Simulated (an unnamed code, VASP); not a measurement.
# ZnCdSe4S2 in VASP and in the unnamed code

```
Zn Cd Se S
1.0
     4.00000    0.00000    0.00000
     0.00000    4.00000    0.00000
     0.00000    0.00000   11.90000
Zn Cd Se S
1 1 4 2
Direct
  0.00000 0.00000 0.00000
  0.50000 0.50000 0.00000
  0.00000 0.50000 0.12500
  0.50000 0.00000 0.87500
  0.50000 0.50000 0.60000
  0.50000 0.50000 0.40000
  0.00000 0.00000 0.59000
  0.00000 0.00000 0.41000
```

Alike in both runs: task relaxation of cell and atoms; functional PBE; k mesh 4 × 4 × 2; occupations gaussian, width 0.2 eV; no spin polarisation.

```csv
,VASP,unnamed code
version,VASP 6.6.1,unnamed code
potentials or method,"VASP PAW PBE potentials, release 64 (Zn, Cd, Se, S), cutoff 600 eV","scalar-relativistic, plane waves, PAW"
valence electrons in the cell,60,108
```

```csv
,VASP,unnamed code,unnamed code less VASP
"gap on the k mesh at the Fermi level, each at its own relaxed structure (eV)",none,none,-
relaxed volume (Å³/atom),28.94,30.63,+1.696
relaxed length of the cell vector where the two differ most in proportion (Å),11.621,12.341,+0.7195
```

A gap of «none» marks a metal or a gap that the smearing closes. One of these differences is far larger than is usual between the two programs; its cause wasn't traced. VASP's potentials hold 60 valence electrons a cell and the unnamed code's 108, so a difference there can come from the potentials and not from the codes.

The k mesh is coarse, so the values compare programs but aren't converged. Noted on VASP's run: the volume moved by over 15 %.

How long it took:

- unnamed code: 238 s of wall time on 1 thread of an Arm Neoverse N1, started by `dft run input.yaml --threads 1 --pin off --max-ram 2560MiB --backend cpu --events-out ev --progress --plain --runs-dir out`.

Each run was timed once on a shared host, so it is rough. The unnamed code's time covers its whole relaxation, of 7 steps. The unnamed code was a development build. These times show the scale of the cost.
